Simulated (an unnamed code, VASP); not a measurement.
Two plane-wave programs on Bi

The input POSCAR:

```
Bi
1.0
   -1.8975895394      1.8975895394      1.8975895394
    1.8975895394     -1.8975895394      1.8975895394
    1.8975895394      1.8975895394     -1.8975895394
Bi
1
Direct
    0.0000000000      0.0000000000      0.0000000000
```

INCAR.step1

```
SYSTEM = Bi
ALGO     = Normal         ! electronic algorithm
EDIFF    = 1E-4           ! SCF threshold, eV
ENCUT    = 520            ! plane-wave cutoff, eV
GGA      = PE             ! functional
ISMEAR   = 0              ! smearing method
LASPH    = .True.         ! aspherical terms in the spheres
LCHARG   = .False.        ! write CHGCAR
LREAL    = .False.        ! projectors in reciprocal space
LWAVE    = .True.         ! write WAVECAR
NBANDS   = 14             ! bands
NELM     = 80             ! most SCF steps
PREC     = Accurate       ! precision mode
SIGMA    = 0.1            ! smearing width, eV
```

Contents of INCAR.step2:

```
SYSTEM = Bi
ALGO     = Normal         ! electronic algorithm
EDIFF    = 1E-6           ! SCF threshold, eV
ENCUT    = 520            ! plane-wave cutoff, eV
ISIF     = 2              ! what is computed and relaxed
ISMEAR   = 0              ! smearing method
ISTART   = 1            
LASPH    = .True.         ! aspherical terms in the spheres
LCHARG   = .False.        ! write CHGCAR
LMIXTAU  = .True.       
LREAL    = .False.        ! projectors in reciprocal space
LWAVE    = .False.        ! write WAVECAR
METAGGA  = R2SCAN         ! meta-GGA
NBANDS   = 14             ! bands
NELM     = 80             ! most SCF steps
PREC     = Accurate       ! precision mode
SIGMA    = 0.1            ! smearing width, eV
```

KPOINTS

```
k-points
0
Gamma
  16 16 16
  0 0 0
```

Input for the unnamed code:

```yaml
crystal:
  lattice:
    - [-1.8975895394, 1.8975895394, 1.8975895394]
    - [1.8975895394, -1.8975895394, 1.8975895394]
    - [1.8975895394, 1.8975895394, -1.8975895394]
  atoms:
    - { symbol: Bi, position: [0.0, 0.0, 0.0] }
basis:
  ecutwfc: 500
kpoints:
  mp_grid: { grid: [16, 16, 16] }
hamiltonian:
  xc: r2scan
scf:
  occupations: { method: gaussian, width: 0.1 }
output:
  forces: true
  stress: true
  eigenvalues: true
```

Alike in both runs: task single point; functional r2SCAN; k mesh 16 × 16 × 16; occupations gaussian, width 0.1 eV; no spin polarisation.

|  | VASP | unnamed code |
| --- | --- | --- |
| version | VASP 6.6.1 | unnamed code |
| potentials or method | VASP PAW PBE potentials, release 64 (Bi_d) | scalar-relativistic, plane waves, PAW |
| plane-wave cutoff (eV) | 520 | 500 |
| valence electrons in the cell | 15 | 15 |

```tsv
	VASP	unnamed code	unnamed code less VASP
gap on the k mesh at the Fermi level (eV)	none	none	-
pressure (GPa)	9.8	9.8	+0.01
```

VASP's potentials were made for PBE, not for r2SCAN. A gap of «none» marks a metal or a gap that the smearing closes. The functional is the same, so the differences come from potentials, cutoffs and numerics.

Spin-orbit coupling is off throughout.

Run times:

- unnamed code: 5.8 s of wall time on 1 thread of an Intel Xeon Platinum 8259CL (Skylake/Cascade Lake), started by `dft run input.yaml --threads 1 --pin off --max-ram 2560MiB --backend cpu --events-out ev --progress --plain --runs-dir out`.

Each run was timed once on a shared host, so it is rough. A time includes anything else that the run computed. The unnamed code was a development build. These times show the scale of the cost.
